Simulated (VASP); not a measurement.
# InSb3 (Pm-3m) in VASP: a series of runs

InSb3 is run at these levels: PBE; tasks: relaxation of cell and atoms, single point.

Everything below comes from runs of VASP 6.6.1. Logs are shortened: lines on timing, memory, paths and dates and some standing lists are left out, and cuts for length are marked.

### Step 1. The cell of the first run

The structure is cubic, space group Pm-3m (No. 221). The conventional cell has a = 4.806 Å, b = 4.806 Å, c = 4.806 Å, α = 90.00°, β = 90.00°, γ = 90.00°. Within 4.5 Å of In (site symmetry m-3m) lie 12 Sb at 3.40 Å. Within 4.5 Å of Sb (site symmetry 4/mmm) lie 4 In at 3.40 Å and 8 Sb at 3.40 Å.

### Step 2. Relaxation of cell and atoms, PBE

The input, INCAR:

```
PREC = Accurate ; ENCUT = 500
EDIFF = 1E-7 ; ISMEAR = 0
SIGMA = 0.1 ; LREAL = False
LASPH = True ; NELM = 300
ALGO = All ; ISIF = 3
LWAVE = False ; LCHARG = False
GGA = PE ; IBRION = 2
NSW = 100 ; EDIFFG = -0.005
GGA_COMPAT = False ; NELMIN = 4
ISEARCH = 1 ; KPAR = 4
```

The input, KPOINTS:

```
Automatic mesh
0
Gamma
  10 10 10
```

The input, POSCAR:

```
InSb3
1.0
    4.8063670000      0.0000000000      0.0000000000
    0.0000000000      4.8063670000      0.0000000000
    0.0000000000      0.0000000000      4.8063670000
In Sb
1 3
Direct
    0.0000000000      0.0000000000      0.0000000000
    0.5000000000      0.0000000000      0.5000000000
    0.0000000000      0.5000000000      0.5000000000
    0.5000000000      0.5000000000      0.0000000000
```

Potentials or basis: VASP PAW PBE potentials, release 64 (In_d, Sb).

Started as:

```sh
> cat potpaw_PBE.64/In_d/POTCAR potpaw_PBE.64/Sb/POTCAR > POTCAR
> mpirun -np 4 vasp_std > vasp.out
```

OUTCAR:

```text
PREC = Accurate
   ENCUT = 500
   EDIFF = 1E-7
   ISMEAR = 0
   LREAL = False
   LASPH = True
   NELM = 300
   ISIF = 3
   GGA = PE
   IBRION = 2
   NSW = 100
   EDIFFG = -0.005
   NELMIN = 4

 ion  position               nearest neighbor table
   1  0.000  0.000  0.000-   2 3.40   3 3.40   4 3.40   2 3.40   3 3.40   3 3.40   4 3.40   3 3.40
                             2 3.40   4 3.40   2 3.40   4 3.40
   2  0.500  0.000  0.500-   1 3.40   3 3.40   4 3.40   1 3.40   4 3.40   3 3.40   4 3.40   4 3.40
                             1 3.40   3 3.40   1 3.40   3 3.40
   3  0.000  0.500  0.500-   1 3.40   2 3.40   4 3.40   1 3.40   4 3.40   1 3.40   2 3.40   1 3.40
                             2 3.40   4 3.40   4 3.40   2 3.40
   4  0.500  0.500  0.000-   1 3.40   2 3.40   3 3.40   2 3.40   3 3.40   1 3.40   2 3.40   2 3.40
                             1 3.40   3 3.40   3 3.40   1 3.40

  LATTYP: Found a simple cubic cell.
 ALAT       =     4.8063670000

  Lattice vectors:

 A1 = (   4.8063670000,   0.0000000000,   0.0000000000)
 A2 = (   0.0000000000,   4.8063670000,   0.0000000000)
 A3 = (   0.0000000000,   0.0000000000,   4.8063670000)

Analysis of symmetry for initial positions (statically):
=====================================================================
 Subroutine PRICEL returns:
 Original cell was already a primitive cell.

 Routine SETGRP: Setting up the symmetry group for a
 simple cubic supercell.

 Subroutine GETGRP returns: Found 48 space group operations
 (whereof 48 operations were pure point group operations)
 out of a pool of 48 trial point group operations.

The static configuration has the point symmetry O_h .

Analysis of symmetry for dynamics (positions and initial velocities):
=====================================================================
 Subroutine PRICEL returns:
 Original cell was already a primitive cell.

 Routine SETGRP: Setting up the symmetry group for a
 simple cubic supercell.

 Subroutine GETGRP returns: Found 48 space group operations
 (whereof 48 operations were pure point group operations)
 out of a pool of 48 trial point group operations.

The dynamic configuration has the point symmetry O_h .

 Subroutine INISYM returns: Found 48 space group operations
 (whereof 48 operations are pure point group operations),
 and found     1 'primitive' translations

----------------------------------------------------------------------------------------

                                     Primitive cell

  volume of cell :     111.0327

  direct lattice vectors                    reciprocal lattice vectors
     4.806367000  0.000000000  0.000000000     0.208057354  0.000000000  0.000000000
     0.000000000  4.806367000  0.000000000     0.000000000  0.208057354  0.000000000
     0.000000000  0.000000000  4.806367000     0.000000000  0.000000000  0.208057354

  length of vectors
     4.806367000  4.806367000  4.806367000     0.208057354  0.208057354  0.208057354

  position of ions in fractional coordinates (direct lattice)
     0.000000000  0.000000000  0.000000000
     0.500000000  0.000000000  0.500000000
     0.000000000  0.500000000  0.500000000
     0.500000000  0.500000000  0.000000000

  ion indices of the primitive-cell ions
   primitive index   ion index
                 1           1
                 2           2
                 3           3
                 4           4

----------------------------------------------------------------------------------------

 KPOINTS: Automatic mesh

Automatic generation of k-mesh.
 Grid dimensions read from file:
 generate k-points for:   10   10   10

 Generating k-lattice:

  Cartesian coordinates                     Fractional coordinates (reciprocal lattice)
     0.020805735  0.000000000  0.000000000     0.100000000  0.000000000  0.000000000
     0.000000000  0.020805735  0.000000000     0.000000000  0.100000000  0.000000000
     0.000000000  0.000000000  0.020805735     0.000000000  0.000000000  0.100000000

  Length of vectors
     0.020805735  0.020805735  0.020805735

  Shift w.r.t. Gamma in fractional coordinates (k-lattice)
     0.000000000  0.000000000  0.000000000

 Subroutine IBZKPT returns following result:
 ===========================================

 Found     56 irreducible k-points:

 Following reciprocal coordinates:
            Coordinates               Weight
  0.000000  0.000000  0.000000      1.000000
  0.100000  0.000000  0.000000      6.000000
  0.200000  0.000000  0.000000      6.000000
  0.300000  0.000000  0.000000      6.000000
  0.400000  0.000000  0.000000      6.000000
  0.500000  0.000000  0.000000      3.000000
[... 16 lines left out ...]
  0.200000  0.100000  0.100000     24.000000
  0.300000  0.100000  0.100000     24.000000
 [... further k-points ...]
   k-points           NKPTS =     56   k-points in BZ     NKDIM =     56   number of bands    NBANDS=     18
   number of dos      NEDOS =    301   number of ions     NIONS =      4
   total plane-waves  NPLWV =  46656
   dimension x,y,z NGX =    36 NGY =   36 NGZ =   36
   dimension x,y,z NGXF=    72 NGYF=   72 NGZF=   72
   ions per type =               1   3
   NGX,Y,Z   is equivalent  to a cutoff of  12.45, 12.45, 12.45 a.u.
   NGXF,Y,Z  is equivalent  to a cutoff of  24.90, 24.90, 24.90 a.u.
 SYSTEM =  unknown system
   PREC   = accura    normal or accurate (medium, high low for compatibility)
   ISTART =      0    job   : 0-new  1-cont  2-samecut
   ICHARG =      2    charge: 1-file 2-atom 10-const
   ISPIN  =      1    spin polarized calculation?
   LNONCOLLINEAR =      F non collinear calculations
   LSORBIT =      F    spin-orbit coupling
   LASPH  =      T    aspherical Exc in radial PAW
   ENCUT  =  500.0 eV  36.75 Ry    6.06 a.u.   8.76  8.76  8.76*2*pi/ulx,y,z
   NELM   =    300;   NELMIN=  4; NELMDL= -5     # of ELM steps
   EDIFF  = 0.1E-06   stopping-criterion for ELM
   LREAL  =      F    real-space projection
   EDIFFG = -.5E-02   stopping-criterion for IOM
   NSW    =    100    number of steps for IOM
   IBRION =      2    ionic relax: 0-MD 1-quasi-New 2-CG
   NFREE  =      1    steps in history (QN), initial steepest desc. (CG)
   ISIF   =      3    stress and relaxation
   ISYM   =      2    0-nonsym 1-usesym 2-fastsym
   POTIM  = 0.5000    time-step for ionic-motion
   TEBEG  =    0.0;   TEEND  =   0.0 temperature during run
   PSTRESS=    0.0 pullay stress
   NELECT =      28.0000    total number of electrons
   NUPDOWN=      -1.0000    fix difference up-down
   EMIN   =  10.00;   EMAX   =-10.00  energy-range for DOS
   EFERMI =   0.00;   METHOD = LEGACY
   ISMEAR =     0;   SIGMA  =   0.10  broadening in eV -4-tet -1-fermi 0-gaus
   EFERMI_NEDOS =   21; number of points for ismear=-14 and -15
   IALGO  =     58    algorithm
   IMIX   =      4    mixing-type and parameters
     AMIX     =   0.40;   BMIX     =  1.00
     AMIX_MAG =   1.60;   BMIX_MAG =  1.00
  volume/ion in A,a.u.               =      27.76       187.32
  Fermi-wavevector in a.u.,A,eV,Ry     =   1.034294  1.954532 14.555018  1.069764
  Thomas-Fermi vector in A             =   2.168582
   LORBIT       =      0    0 simple, 1 ext, 2 COOP (PROOUT), +10 PAW based schemes
   GGA     = PE    functional components
   LHFCALC =     F    Hartree Fock is set to
   AEXX    =    0.0000 exact exchange contribution
   IVDW    =     0    specifies the selected vdW correction
   LEPSILON=     F    determine dielectric tensor
   LRPA    =     F    only Hartree local field effects (RPA)
 conjugate gradient relaxation of ions
 non-spin polarized calculation
 Gauss-broadening in eV      SIGMA  =   0.10
  energy-cutoff  :      500.00
  volume of cell :      111.03
 maximum number of plane-waves:      2872
 NGX is ok and might be reduce to    36

--------------------------------------- Ionic step        1  -------------------------------------------

 number of electron      28.0000010 magnetization

 Free energy of the ion-electron system (eV)
  ---------------------------------------------------
  ext. energy  EPLUGINS =         0.00000000
  ---------------------------------------------------
  free energy    TOTEN  =       -14.25657393 eV

  energy without entropy =      -14.24903357  energy(sigma->0) =      -14.25280375

------------------------ aborting loop because EDIFF is reached ----------------------------------------

  FORCE on cell =-STRESS in cart. coord.  units (eV):
  Direction    XX          YY          ZZ          XY          YZ          ZX
  --------------------------------------------------------------------------------------
  -------------------------------------------------------------------------------------
  Total        0.1027903      0.1027903      0.1027903     -0.0000000     -0.0000000      0.0000000
  in kB        1.4832412      1.4832412      1.4832412     -0.0000000     -0.0000000      0.0000000
  external PRESSURE =       1.4832412 kB  Pullay stress =       0.0000000 kB
[... 61 lines left out ...]
  energy  without entropy=      -14.2491798183  energy(sigma->0) =      -14.25294500

--------------------------------------- Ionic step        3  -------------------------------------------

 number of electron      28.0000008 magnetization

 Free energy of the ion-electron system (eV)
  ---------------------------------------------------
  ext. energy  EPLUGINS =         0.00000000
  ---------------------------------------------------
  free energy    TOTEN  =       -14.25672267 eV

  energy without entropy =      -14.24919061  energy(sigma->0) =      -14.25295664

 E-fermi :   7.7239     XC(G=0): -10.0488

 val. band max:        7.6928651125   @ k =   0.4000   0.4000   0.1000
 cond. band min:       7.7565629531   @ k =   0.4000   0.1000   0.1000
 fundamental gap:      0.0636978407
 Fermi energy:         7.7239261853

 k-point     1 :       0.0000    0.0000    0.0000
  band No.  band energies     occupation
      1      -6.7138      2.00000
      2      -6.7138      2.00000
      3      -6.6983      2.00000
      4      -6.6983      2.00000
      5      -6.6983      2.00000
      6      -4.3513      2.00000
[... 10 lines left out ...]
     17       9.5249      0.00000
     18       9.5249      0.00000
[... 466 lines left out ...]
      2      -6.7078      2.00000
      3      -6.7063      2.00000
      4      -6.7020      2.00000
      5      -6.7000      2.00000
      6      -3.6972      2.00000
[... 10 lines left out ...]
     17       8.8129      0.00000
     18       9.6623      0.00000

 [... further k-points ...]

------------------------ aborting loop because EDIFF is reached ----------------------------------------

  FORCE on cell =-STRESS in cart. coord.  units (eV):
  Direction    XX          YY          ZZ          XY          YZ          ZX
  --------------------------------------------------------------------------------------
  -------------------------------------------------------------------------------------
  Total        0.0013579      0.0013579      0.0013579      0.0000000      0.0000000     -0.0000000
  in kB        0.0195366      0.0195366      0.0195366      0.0000000      0.0000000     -0.0000000
  external PRESSURE =       0.0195366 kB  Pullay stress =       0.0000000 kB
[... 19 lines left out ...]
  FREE ENERGIE OF THE ION-ELECTRON SYSTEM (eV)
  ---------------------------------------------------
  free  energy   TOTEN  =       -14.2567226693 eV

  energy  without entropy=      -14.2491906727  energy(sigma->0) =      -14.25295667

 reached required accuracy - stopping structural energy minimisation
```

Run time: 66 s. Hardware: 4 MPI ranks of Intel Xeon Platinum 8488C (Sapphire Rapids), shared host; peak memory 0.35 GiB.

What came out:

- Free energy: -14.2567 eV
- Relaxed volume: 27.84 Å³/atom
- Relaxed cell: a = 4.811 Å, b = 4.811 Å, c = 4.811 Å, α = 90.00°, β = 90.00°, γ = 90.00°
- Space group after relaxing (to 0.1 Å): Pm-3m (No. 221)
- Energy gained by relaxing: 0.0 meV/atom
- Ionic steps: 3
- Pressure after relaxing: 0.0 GPa
- Band gap on the k mesh: zero (bands 14 and 15 overlap by 4.57 eV)

The path:
| step | energy change (eV) | largest force (eV/Å) | pressure (GPa) | volume (Å³) |
| --- | --- | --- | --- | --- |
| 1 | 0.0000 | 0.0000 | 0.15 | 111.03 |
| 2 | -0.0001 | 0.0000 | -0.04 | 111.45 |
| 3 | -0.0001 | 0.0000 | 0.00 | 111.36 |

Final structure:
```
CELL_PARAMETERS angstrom
4.81103 0.00000 0.00000
0.00000 4.81103 0.00000
0.00000 0.00000 4.81103
ATOMIC_POSITIONS crystal
In 0.00000 0.00000 0.00000
Sb 0.50000 0.00000 0.50000
Sb 0.00000 0.50000 0.50000
Sb 0.50000 0.50000 0.00000
```

Levels at points of the mesh, in eV from the Fermi level:
```csv
k point,band 10,band 11,band 12,band 13,band 14,band 15,band 16,band 17,band 18
"(0.00, 0.00, 0.00)",-4.20,-4.20,-3.49,0.52,0.52,0.52,1.80,1.80,1.80
"(0.50, 0.00, 0.00)",-2.82,-2.82,-2.01,-2.01,-1.02,-0.78,2.06,2.23,2.23
"(0.50, 0.50, 0.00)",-2.41,-1.55,-1.55,-1.28,-1.03,-1.03,-0.38,1.14,3.32
"(0.50, 0.50, 0.50)",-4.87,-4.87,-4.87,-4.69,3.54,3.54,3.63,3.63,3.63
```

Caveat: spin-orbit coupling is left out, which moves the levels of the heavy elements.

### Step 3. Single point, PBE

The input, INCAR:

```
PREC = Accurate
ENCUT = 500
EDIFF = 1E-6
ISMEAR = 0
SIGMA = 0.1
LREAL = F
LASPH = T
NELM = 120
ALGO = Normal
ISIF = 2
LWAVE = F
LCHARG = F
GGA = PE
NBANDS = 22
GGA_COMPAT = F
```

The input, KPOINTS:

```
regular mesh
0
Gamma
  4 4 4
```

POSCAR is that of step 2.

Potentials or basis: VASP PAW PBE potentials, release 64 (In_d, Sb).

Started as:

```sh
> cat potpaw_PBE.64/In_d/POTCAR potpaw_PBE.64/Sb/POTCAR > POTCAR
> mpirun -np 1 vasp_std > vasp.out
```

Run time: 9.8 s. Hardware: 1 thread of Intel Xeon 8481C, shared host; peak memory 0.21 GiB.

Results (log left out):

| Item | Value |
| --- | --- |
| Free energy | -14.2495 eV |
| Pressure | 0.4 GPa |
| Band gap on the k mesh | zero (bands 14 and 15 overlap by 4.59 eV) |

Levels at points of the mesh, in eV from the Fermi level:
```tsv
k point	band 10	band 11	band 12	band 13	band 14	band 15	band 16	band 17	band 18	band 19
(0.00, 0.00, 0.00)	-4.07	-4.07	-3.40	0.67	0.67	0.67	1.93	1.93	1.93	4.94
(0.50, 0.00, 0.00)	-2.69	-2.69	-1.88	-1.88	-0.88	-0.65	2.20	2.38	2.38	2.63
(0.50, 0.50, 0.00)	-2.27	-1.41	-1.41	-1.15	-0.89	-0.89	-0.26	1.25	3.47	3.69
(0.50, 0.50, 0.50)	-4.75	-4.75	-4.75	-4.61	3.70	3.70	3.80	3.80	3.80	6.57
```

Caveat: spin-orbit coupling is left out, which moves the levels of the heavy elements.

The gap in the log of VASP goes by the Fermi energy; the results here count the filled bands.